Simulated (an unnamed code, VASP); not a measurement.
Zr2Pd2Se: VASP beside the unnamed code

File INCAR:

```
  ALGO = Normal
  EDIFF = 1E-6
  EDIFFG = -0.04
  ENCUT = 600
  GGA = PE
  IBRION = 2
  ISIF = 3
  ISMEAR = 0
  LASPH = True
  LCHARG = False
  LREAL = False
  LWAVE = False
  NELM = 100
  NSW = 90
  PREC = Accurate
  SIGMA = 0.1
```

KPOINTS

```
k-points
0
Gamma
  6 6 2
```

POSCAR

```
Zr2Pd2Se
1.0
    3.9492658400      0.0000000000      0.0000000000
   -1.9746329200      3.4201645400      0.0000000000
    0.0000000000      0.0000000000      7.5440796500
Zr Pd Se
2 2 1
Direct
    0.0000000000      0.0000000000      0.3435468800
    0.0000000000      0.0000000000      0.6564531200
    0.3333333300      0.6666666700      0.5000000000
    0.6666666700      0.3333333300      0.5000000000
    0.0000000000      0.0000000000      0.0000000000
```

Input for the unnamed code:

```yaml
crystal:
  lattice:
    - [3.94926584, 0.0, 0.0]
    - [-1.97463292, 3.42016454, 0.0]
    - [0.0, 0.0, 7.54407965]
  atoms:
    - { symbol: Zr, position: [0.0, 0.0, 0.34354688] }
    - { symbol: Zr, position: [0.0, 0.0, 0.65645312] }
    - { symbol: Pd, position: [0.33333333, 0.66666667, 0.5] }
    - { symbol: Pd, position: [0.66666667, 0.33333333, 0.5] }
    - { symbol: Se, position: [0.0, 0.0, 0.0] }
basis:
  ecutwfc: 420
kpoints:
  mp_grid: { grid: [6, 6, 2] }
hamiltonian:
  xc: pbe
scf:
  occupations: { method: gaussian, width: 0.1 }
  lower_state_search: "off"
output:
  forces: true
  stress: true
  eigenvalues: true
relax:
  adjacent_minimum: "off"
  f_tol: 0.04
  max_steps: 70
  cell: { stress_tol: 0.4 }
```

Alike in both runs: task relaxation of cell and atoms; functional PBE; k mesh 6 × 6 × 2; occupations gaussian, width 0.1 eV; no spin polarisation.

```csv
,VASP,unnamed code
version,VASP 6.6.1,unnamed code
potentials or method,"VASP PAW PBE potentials, release 64 (Zr_sv, Pd, Se), cutoff 600 eV","scalar-relativistic, plane waves, PAW"
valence electrons in the cell,50,76
```

```tsv
	VASP	unnamed code	unnamed code less VASP
gap on the k mesh at the Fermi level, each at its own relaxed structure (eV)	none	none	-
relaxed volume (Å³/atom)	27.31	27.39	+0.073
relaxed cell length with the largest relative difference (Å)	4.485	4.492	+0.0078
```

A gap of «none» marks a metal or a gap that the smearing closes. VASP's potentials hold 50 valence electrons a cell and the unnamed code's 76, so a difference there can come from the potentials and not from the codes.

The k mesh is coarse, so the values compare programs but aren't converged. Noted on VASP's run: the volume moved by over 15 %.

Cost of the runs:

|  | VASP | unnamed code |
| --- | --- | --- |
| wall time | not given | 115 s |
| run on | 1 core | 1 thread |
| processor | Intel Xeon Platinum 8488C (Sapphire Rapids) | Intel Xeon at 2.5 GHz (Skylake/Cascade Lake) |
| launch command | `mpirun -np 1 vasp_std > vasp.out` | `dft run input.yaml --threads 1 --pin off --max-ram 2560MiB --backend cpu --events-out ev --progress --plain --runs-dir out` |

Each run was timed once on a host shared with other jobs, which can slow it. The unnamed code's time covers its whole relaxation, of 9 steps. The unnamed code was a development build.
